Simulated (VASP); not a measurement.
Write the native input for VASP 6.6.1 that does the following.

```
Task                   : single point
Functional             : r2SCAN
Potentials or basis    : VASP PAW PBE potentials, release 64 (Li_sv)
Cutoff                 : 830 eV
k mesh                 : 5 × 5 × 5
Occupations            : gaussian, width 0.1 eV
Spin                   : no spin polarisation
Dipole correction      : no
Further INCAR settings : ALGO = Normal; EDIFF = 1e-06; NBANDS = 10
```

Li:

```xyz
2
Lattice="0.0000 3.0129 3.0129 3.0129 0.0000 3.0129 3.0129 3.0129 0.0000" Properties=species:S:1:pos:R:3 pbc="T T T"
Li    6.0258    6.0258    6.0258
Li    1.5065    1.5065    1.5065
```

This isn't the form of Li at room conditions, which is bcc.

The input as run:

POSCAR

```
Li
1.0
    0.0000000000      3.0129126519      3.0129126519
    3.0129126519      0.0000000000      3.0129126519
    3.0129126519      3.0129126519      0.0000000000
Li
2
Direct
    1.0000000000      1.0000000000      1.0000000000
    0.2500000000      0.2500000000      0.2500000000
```

INCAR.step1

```
PREC = Accurate ; ENCUT = 830
ISMEAR = 0 ; SIGMA = 0.1
LREAL = F ; LASPH = T
NELM = 120 ; NBANDS = 10
GGA = PE ; ALGO = Normal
EDIFF = 1E-5 ; LWAVE = T
LCHARG = F ; GGA_COMPAT = F
```

INCAR.step2

```
PREC = Accurate ; ENCUT = 830
EDIFF = 1E-6 ; ISMEAR = 0
SIGMA = 0.1 ; LREAL = F
LASPH = T ; NELM = 120
ALGO = Normal ; ISIF = 2
LWAVE = F ; LCHARG = F
METAGGA = R2SCAN ; LMIXTAU = T
NBANDS = 10 ; ISTART = 1
GGA_COMPAT = F
```

KPOINTS

```
Automatic mesh
0
Gamma
  5 5 5
```

Potentials or basis: VASP PAW PBE potentials, release 64 (Li_sv).

Launch:

```bash
$ cat potpaw_PBE.64/Li_sv/POTCAR > POTCAR
$ cp INCAR.step1 INCAR
$ mpirun -np 1 vasp_std > vasp.out
$ cp INCAR.step2 INCAR
$ mpirun -np 1 vasp_std > vasp.out
```

It gave:

```
Pressure               : -0.2 GPa
Band gap on the k mesh : zero (bands 3 and 4 overlap by 0.11 eV)
```

Caveat: the k points lie up to 0.36 Å⁻¹ apart; the PAW data sets were made with another functional, which shifts forces and pressure a little.

Run time: 120 s on 1 thread of Intel Xeon 8481C, on a shared host, peak memory 0.24 GiB.
